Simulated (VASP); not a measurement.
# Pd (Im-3m) in VASP: further runs

The runs below take Pd through single point, with PBEsol.

All numbers are computed with VASP 6.6.1; they aren't measurements. Logs are shortened: lines on timing, memory, paths and dates and some standing lists are left out, and cuts for length are marked.

## (1) The cell of the first run

Symmetry: Im-3m, No. 229, cubic system. The conventional cell has a = 3.332 Å, b = 3.332 Å, c = 3.332 Å, α = 90.00°, β = 90.00°, γ = 90.00°. Pd (site symmetry m-3m) has 14 Pd at 2.89 to 3.33 Å within 3.8 Å.

## (2) Single point, PBEsol (Zr replaced by Pd, lengths x 0.877, strained)

Input file INCAR:

```
SYSTEM = Pd
ALGO = Normal ; EDIFF = 1E-6
ENCUT = 500 ; GGA = PS
GGA_COMPAT = .FALSE. ; ISIF = 2
ISMEAR = 0 ; LASPH = .TRUE.
LCHARG = .FALSE. ; LREAL = .FALSE.
LWAVE = .FALSE. ; NBANDS = 11
NELM = 120 ; PREC = Accurate
SIGMA = 0.1
```

Input file KPOINTS:

```
k-points
0
G
  8 8 8
  0 0 0
```

Input file POSCAR:

```
Pd
1.0
   -1.6659081341      1.6659081341      1.6659081341
    1.6659081341     -1.6659081341      1.6659081341
    1.6659081341      1.6659081341     -1.6659081341
Pd
1
Direct
    0.0000000000      0.0000000000      0.0000000000
```

Potentials or basis: VASP PAW PBE potentials, release 64 (Pd).

Command:

```console
$ cat potpaw_PBE.64/Pd/POTCAR > POTCAR
$ mpirun -np 1 vasp_std > vasp.out
```

OUTCAR:

```text
SYSTEM = Pd
   EDIFF = 1E-6
   ENCUT = 500
   GGA = PS
   ISIF = 2
   ISMEAR = 0
   LASPH = .TRUE.
   LREAL = .FALSE.
   NELM = 120
   PREC = Accurate

 ion  position               nearest neighbor table
   1  0.000  0.000  0.000-

  LATTYP: Found a body centered cubic cell.
 ALAT       =     3.3318162682

  Lattice vectors:

 A1 = (  -1.6659081341,   1.6659081341,   1.6659081341)
 A2 = (   1.6659081341,  -1.6659081341,   1.6659081341)
 A3 = (   1.6659081341,   1.6659081341,  -1.6659081341)

Analysis of symmetry for initial positions (statically):
=====================================================================
 Subroutine PRICEL returns:
 Original cell was already a primitive cell.

 Routine SETGRP: Setting up the symmetry group for a
 body centered cubic supercell.

 Subroutine GETGRP returns: Found 48 space group operations
 (whereof 48 operations were pure point group operations)
 out of a pool of 48 trial point group operations.

The static configuration has the point symmetry O_h .

Analysis of symmetry for dynamics (positions and initial velocities):
=====================================================================
 Subroutine PRICEL returns:
 Original cell was already a primitive cell.

 Routine SETGRP: Setting up the symmetry group for a
 body centered cubic supercell.

 Subroutine GETGRP returns: Found 48 space group operations
 (whereof 48 operations were pure point group operations)
 out of a pool of 48 trial point group operations.

The dynamic configuration has the point symmetry O_h .

 Subroutine INISYM returns: Found 48 space group operations
 (whereof 48 operations are pure point group operations),
 and found     1 'primitive' translations

----------------------------------------------------------------------------------------

                                     Primitive cell

  volume of cell :      18.4932

  direct lattice vectors                    reciprocal lattice vectors
    -1.665908134  1.665908134  1.665908134     0.000000000  0.300136598  0.300136598
     1.665908134 -1.665908134  1.665908134     0.300136598  0.000000000  0.300136598
     1.665908134  1.665908134 -1.665908134     0.300136598  0.300136598  0.000000000

  length of vectors
     2.885437529  2.885437529  2.885437529     0.424457247  0.424457247  0.424457247

  position of ions in fractional coordinates (direct lattice)
     0.000000000  0.000000000  0.000000000

  ion indices of the primitive-cell ions
   primitive index   ion index
                 1           1

----------------------------------------------------------------------------------------

 KPOINTS: k-points

Automatic generation of k-mesh.
 Grid dimensions read from file:
 generate k-points for:    8    8    8

 Generating k-lattice:

  Cartesian coordinates                     Fractional coordinates (reciprocal lattice)
     0.000000000  0.037517075  0.037517075     0.125000000  0.000000000  0.000000000
     0.037517075  0.000000000  0.037517075     0.000000000  0.125000000  0.000000000
     0.037517075  0.037517075  0.000000000     0.000000000  0.000000000  0.125000000

  Length of vectors
     0.053057156  0.053057156  0.053057156

  Shift w.r.t. Gamma in fractional coordinates (k-lattice)
     0.000000000  0.000000000  0.000000000

 Subroutine IBZKPT returns following result:
 ===========================================

 Found     29 irreducible k-points:

 Following reciprocal coordinates:
            Coordinates               Weight
  0.000000  0.000000  0.000000      1.000000
  0.125000  0.000000  0.000000     12.000000
  0.250000  0.000000  0.000000     12.000000
  0.375000  0.000000  0.000000     12.000000
  0.500000  0.000000  0.000000      6.000000
  0.125000  0.125000  0.000000     24.000000
[... 16 lines left out ...]
 -0.250000  0.250000  0.250000      6.000000
 -0.375000  0.375000  0.250000     24.000000
 [... further k-points ...]
   k-points           NKPTS =     29   k-points in BZ     NKDIM =     29   number of bands    NBANDS=     11
   number of dos      NEDOS =    301   number of ions     NIONS =      1
   total plane-waves  NPLWV =  13824
   dimension x,y,z NGX =    24 NGY =   24 NGZ =   24
   dimension x,y,z NGXF=    48 NGYF=   48 NGZF=   48
   ions per type =               1
   NGX,Y,Z   is equivalent  to a cutoff of  13.83, 13.83, 13.83 a.u.
   NGXF,Y,Z  is equivalent  to a cutoff of  27.66, 27.66, 27.66 a.u.
 SYSTEM =  Pd
   PREC   = accura    normal or accurate (medium, high low for compatibility)
   ISTART =      0    job   : 0-new  1-cont  2-samecut
   ICHARG =      2    charge: 1-file 2-atom 10-const
   ISPIN  =      1    spin polarized calculation?
   LNONCOLLINEAR =      F non collinear calculations
   LSORBIT =      F    spin-orbit coupling
   LASPH  =      T    aspherical Exc in radial PAW
   ENCUT  =  500.0 eV  36.75 Ry    6.06 a.u.   5.26  5.26  5.26*2*pi/ulx,y,z
   NELM   =    120;   NELMIN=  2; NELMDL= -5     # of ELM steps
   EDIFF  = 0.1E-05   stopping-criterion for ELM
   LREAL  =      F    real-space projection
   EDIFFG = 0.1E-04   stopping-criterion for IOM
   NSW    =      0    number of steps for IOM
   IBRION =     -1    ionic relax: 0-MD 1-quasi-New 2-CG
   NFREE  =      0    steps in history (QN), initial steepest desc. (CG)
   ISIF   =      2    stress and relaxation
   ISYM   =      2    0-nonsym 1-usesym 2-fastsym
   POTIM  = 0.5000    time-step for ionic-motion
   TEBEG  =    0.0;   TEEND  =   0.0 temperature during run
   PSTRESS=    0.0 pullay stress
   NELECT =      10.0000    total number of electrons
   NUPDOWN=      -1.0000    fix difference up-down
   EMIN   =  10.00;   EMAX   =-10.00  energy-range for DOS
   EFERMI =   0.00;   METHOD = LEGACY
   ISMEAR =     0;   SIGMA  =   0.10  broadening in eV -4-tet -1-fermi 0-gaus
   EFERMI_NEDOS =   21; number of points for ismear=-14 and -15
   IALGO  =     38    algorithm
   IMIX   =      4    mixing-type and parameters
     AMIX     =   0.40;   BMIX     =  1.00
     AMIX_MAG =   1.60;   BMIX_MAG =  1.00
  volume/ion in A,a.u.               =      18.49       124.80
  Fermi-wavevector in a.u.,A,eV,Ry     =   1.333738  2.520399 24.202811  1.778856
  Thomas-Fermi vector in A             =   2.462573
   LORBIT       =      0    0 simple, 1 ext, 2 COOP (PROOUT), +10 PAW based schemes
   GGA     = PS    functional components
   LHFCALC =     F    Hartree Fock is set to
   AEXX    =    0.0000 exact exchange contribution
   IVDW    =     0    specifies the selected vdW correction
   LEPSILON=     F    determine dielectric tensor
   LRPA    =     F    only Hartree local field effects (RPA)
 non-spin polarized calculation
 Gauss-broadening in eV      SIGMA  =   0.10
  energy-cutoff  :      500.00
  volume of cell :       18.49
 maximum number of plane-waves:       484
 NGX is ok and might be reduce to    24
   NGX = 11   NGY = 11   NGZ = 11

 number of electron      10.0000000 magnetization

 number of electron       9.9999998 magnetization

 Free energy of the ion-electron system (eV)
  ---------------------------------------------------
  ext. energy  EPLUGINS =         0.00000000
  ---------------------------------------------------
  free energy    TOTEN  =        -5.51323227 eV

  energy without entropy =       -5.50170162  energy(sigma->0) =       -5.50746695

 E-fermi :   6.2250     XC(G=0): -12.0177

 val. band max:        6.2186772712   @ k =  -0.3750   0.5000   0.1250
 cond. band min:       6.2433323835   @ k =  -0.3750   0.5000   0.2500
 fundamental gap:      0.0246551123
 Fermi energy:         6.2249807851

 k-point     1 :       0.0000    0.0000    0.0000
  band No.  band energies     occupation
      1       0.6386      2.00000
      2       4.1684      2.00000
      3       4.1684      2.00000
      4       4.1684      2.00000
      5       5.6080      2.00000
      6       5.6080      2.00000
      7      24.9082      0.00000
      8      24.9082      0.00000
      9      24.9082      0.00000
     10      31.2516      0.00000
     11      31.2701      0.00000

 k-point     2 :       0.1250    0.0000    0.0000
  band No.  band energies     occupation
      1       1.1209      2.00000
      2       4.0360      2.00000
      3       4.1784      2.00000
      4       4.4687      2.00000
      5       5.4775      2.00000
      6       5.6189      2.00000
      7      23.7602      0.00000
      8      24.6510      0.00000
      9      25.3212      0.00000
     10      28.4721      0.00000
     11      28.6522      0.00000

 k-point     3 :       0.2500    0.0000    0.0000
  band No.  band energies     occupation
      1       2.2094      2.00000
      2       3.7308      2.00000
      3       4.4008      2.00000
      4       5.2655      2.00000
      5       5.3775      2.00000
      6       5.6593      2.00000
      7      19.7239      0.00000
      8      22.9310      0.00000
      9      25.5879      0.00000
     10      26.2674      0.00000
     11      27.7625      0.00000

 k-point     4 :       0.3750    0.0000    0.0000
  band No.  band energies     occupation
      1       2.5449      2.00000
      2       3.4438      2.00000
      3       5.4511      2.00000
      4       5.7203      2.00000
      5       6.1284      1.82802
      6       6.2011      1.26475
      7      15.1821      0.00000
      8      21.2508      0.00000
      9      22.8905      0.00000
     10      27.1142      0.00000
     11      28.1448      0.00000

 k-point     5 :       0.5000    0.0000    0.0000
  band No.  band energies     occupation
      1       2.4699      2.00000
      2       3.3297      2.00000
      3       5.5318      2.00000
      4       5.7521      2.00000
      5       6.6470      0.00000
      6       7.9772      0.00000
      7      12.4725      0.00000
      8      20.6273      0.00000
      9      21.8320      0.00000
     10      27.4287      0.00000
     11      28.4701      0.00000
[... 211 lines left out ...]
 k-point    21 :      -0.3750   -0.3750    0.1250
  band No.  band energies     occupation
      1       3.6748      2.00000
      2       3.7038      2.00000
      3       3.7038      2.00000
      4       5.8455      2.00000
      5       5.8455      2.00000
      6      13.1507      0.00000
      7      13.1507      0.00000
      8      13.5190      0.00000
      9      25.3512      0.00000
     10      25.7380      0.00000
     11      25.7380      0.00000

 k-point    22 :       0.2500    0.2500    0.2500
  band No.  band energies     occupation
      1       3.7401      2.00000
      2       3.7401      2.00000
      3       3.7401      2.00000
      4       5.7833      2.00000
      5       5.7833      2.00000
      6      13.5301      0.00000
      7      14.4830      0.00000
      8      14.4830      0.00000
      9      14.4830      0.00000
     10      33.9511      0.00000
     11      34.7920      0.00000

 k-point    23 :      -0.2500    0.2500    0.2500
  band No.  band energies     occupation
      1       3.3109      2.00000
      2       4.0348      2.00000
      3       4.6435      2.00000
      4       4.6435      2.00000
      5       5.2172      2.00000
      6       6.8528      0.00000
      7      20.7779      0.00000
      8      20.7779      0.00000
      9      21.3441      0.00000
     10      22.0154      0.00000
     11      31.8770      0.00000

 k-point    24 :      -0.3750    0.3750    0.2500
  band No.  band energies     occupation
      1       3.3260      2.00000
      2       3.6287      2.00000
      3       4.6511      2.00000
      4       5.0721      2.00000
      5       6.0303      1.99409
      6       8.7778      0.00000
      7      16.4174      0.00000
      8      18.6998      0.00000
      9      21.1326      0.00000
     10      23.3948      0.00000
     11      30.1714      0.00000

 [... further k-points ...]
[... 5 lines left out ...]
  --------------------------------------------------------------------------------------
  -------------------------------------------------------------------------------------
  Total       -2.7982921     -2.7982921     -2.7982921     -0.0000000      0.0000000     -0.0000000
  in kB     -242.4323034   -242.4323034   -242.4323034     -0.0000000      0.0000000     -0.0000000
  external PRESSURE =    -242.4323034 kB  Pullay stress =       0.0000000 kB

 VOLUME and BASIS-vectors are now :
 -----------------------------------------------------------------------------
  energy-cutoff  :      500.00
  volume of cell :       18.49
      direct lattice vectors                 reciprocal lattice vectors
    -1.665908134  1.665908134  1.665908134     0.000000000  0.300136598  0.300136598
     1.665908134 -1.665908134  1.665908134     0.300136598  0.000000000  0.300136598
     1.665908134  1.665908134 -1.665908134     0.300136598  0.300136598  0.000000000

 POSITION                                       TOTAL-FORCE (eV/Angst)
 -----------------------------------------------------------------------------------
      0.00000      0.00000      0.00000         0.000000      0.000000     -0.000000
 -----------------------------------------------------------------------------------
    total drift:                               -0.000000      0.000000      0.000000

  FREE ENERGIE OF THE ION-ELECTRON SYSTEM (eV)
  ---------------------------------------------------
  free  energy   TOTEN  =        -5.5132322743 eV

  energy  without entropy=       -5.5017016248  energy(sigma->0) =       -5.50746695
```

It took 4.4 s on 1 thread of Intel Xeon Platinum 8488C (Sapphire Rapids), shared host; peak memory 0.13 GiB.

What came out:

```
Free energy            : -5.5132 eV
Pressure               : -24.2 GPa
Band gap on the k mesh : zero (band 5 reaches 6.65 eV, above the bottom of band 6 at 5.61 eV)
```

Levels at points of the mesh, in eV from the Fermi level:
| k point | band 1 | band 2 | band 3 | band 4 | band 5 | band 6 | band 7 | band 8 | band 9 | band 10 |
| --- | --- | --- | --- | --- | --- | --- | --- | --- | --- | --- |
| (0.00, 0.00, 0.00) | -5.59 | -2.06 | -2.06 | -2.06 | -0.62 | -0.62 | 18.68 | 18.68 | 18.68 | 25.03 |
| (0.50, 0.00, 0.00) | -3.76 | -2.90 | -0.69 | -0.47 | 0.42 | 1.75 | 6.25 | 14.40 | 15.61 | 21.20 |
| (0.50, 0.50, 0.50) | -3.60 | -3.60 | 0.16 | 0.16 | 0.16 | 8.37 | 8.37 | 8.37 | 14.16 | 15.23 |

Caveat: the cell differs from its parent crystal (Zr replaced by Pd, lengths x 0.877, strained); the PAW data sets were made with another functional, which shifts forces and pressure a little.

## (3) Single point, PBEsol (Zr replaced by Pd, lengths x 0.877, strained)

Input file INCAR:

```
SYSTEM = Pd
PREC = Accurate
ENCUT = 500
EDIFF = 1E-6
ISMEAR = 0
SIGMA = 0.1
LREAL = .FALSE.
LASPH = .TRUE.
NELM = 120
ALGO = Normal
ISIF = 2
LWAVE = .FALSE.
LCHARG = .TRUE.
GGA = PS
LELF = .TRUE.
LVHAR = .TRUE.
NBANDS = 11
GGA_COMPAT = .FALSE.
```

Input file KPOINTS:

```
Automatic mesh
0
G
  18 18 18
  0 0 0
```

POSCAR is that of step 2.

Potentials or basis: VASP PAW PBE potentials, release 64 (Pd).

Command:

```console
$ cat potpaw_PBE.64/Pd/POTCAR > POTCAR
$ mpirun -np 1 vasp_std > vasp.out
```

It took 18 s on 1 thread of Intel Xeon Platinum 8488C (Sapphire Rapids), shared host; peak memory 0.16 GiB.

Results (log left out):

```yaml
Free_energy: -5.5322 eV
Pressure: -24.4 GPa
Band_gap_on_the_k_mesh: zero (band 5 reaches 6.65 eV, above the bottom of band 6 at 5.55 eV)
```

Levels at points of the mesh, in eV from the Fermi level:
```
           k point  band 3  band 4  band 5  band 6  band 7  band 8
(0.00, 0.00, 0.00)   -2.08   -2.08   -0.64   -0.64   18.65   18.65
(0.50, 0.00, 0.00)   -0.72   -0.50    0.40    1.72    6.22   14.37
(0.50, 0.50, 0.50)    0.14    0.14    0.14    8.34    8.34    8.34
```

Caveat: the cell differs from its parent crystal (Zr replaced by Pd, lengths x 0.877, strained); the PAW data sets were made with another functional, which shifts forces and pressure a little.
